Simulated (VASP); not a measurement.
## Ga2SnO: single point with PBE

Crystal: Ga2SnO.

```xyz
4
Lattice="3.6071 0.0000 0.0000 0.0000 3.6071 0.0000 0.0000 0.0000 5.4702" Properties=species:S:1:pos:R:3 pbc="T T T"
Ga    0.0000    0.0000    2.7351
Ga    1.8035    1.8035    2.7351
Sn    0.0000    0.0000    0.0000
O     1.8035    1.8035    0.0000
```

The cell was generated, and may not be a known phase.

```json
{
 "Program": "VASP 6.6.1",
 "Task": "single point",
 "Functional": "PBE",
 "Potentials or basis": "VASP PAW PBE potentials, release 64 (Ga_d, Sn_d, O)",
 "Cutoff": "600 eV",
 "k mesh": "3 × 3 × 3",
 "Occupations": "gaussian, width 0.15 eV",
 "Spin": "no spin polarisation"
}
```

```json
{
 "Pressure": "0.0 GPa",
 "Band gap on the k mesh": "zero (bands 23 and 24 overlap by 2.35 eV)"
}
```

Levels at points of the mesh, in eV from the Fermi level:
```tsv
k point	band 19	band 20	band 21	band 22	band 23	band 24	band 25	band 26	band 27	band 28
(0.00, 0.00, 0.00)	-5.84	-4.10	-4.10	-1.53	0.04	0.04	1.54	4.25	5.17	6.16
```

Run time: 22 s on 1 thread of Intel Xeon 8481C, on a shared host, peak memory 0.2 GiB.

Caveat: the k points lie up to 0.58 Å⁻¹ apart, too coarse for converged energies and pressures of a metal; spin-orbit coupling is left out, which moves the levels of the heavy elements.
